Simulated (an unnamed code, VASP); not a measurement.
# Two plane-wave programs on Mo

```
Mo
1.0
    -1.60377    1.60377    1.60377
     1.60377   -1.60377    1.60377
     1.60377    1.60377   -1.60377
Mo
1
Cartesian
  0.0000 0.0000 0.0000
```

Change from the starting cell: strain +0.025 along x and y, +0.025 along z, atoms carried along.

Alike in both runs: task single point; functional PBEsol; k mesh 26 × 26 × 26; occupations gaussian, width 0.15 eV; no spin polarisation.

|  | VASP | unnamed code |
| --- | --- | --- |
| version | VASP 6.6.1 | unnamed code |
| potentials or method | VASP PAW PBE potentials, release 64 (Mo_sv) | scalar-relativistic, plane waves, PAW |
| plane-wave cutoff (eV) | 520 | 420 |
| valence electrons in the cell | 14 | 14 |

```csv
,VASP,unnamed code,unnamed code less VASP
gap on the k mesh at the Fermi level (eV),none,none,-
pressure (GPa),-17.3,-17.7,-0.39
```

VASP's potentials were made for PBE, not for PBEsol. A gap of «none» marks a metal or a gap that the smearing closes.

How long it took:

- unnamed code: 2.7 s of wall time on 2 threads of an Arm Neoverse V1, started by `dft run input.yaml --threads 2 --pin off --max-ram 5120MiB --backend cpu --events-out ev --progress --plain --runs-dir out`.

Each time is that of a single run on a shared host, so it is rough. A run may also have computed things that aren't shown. The unnamed code was a development build.
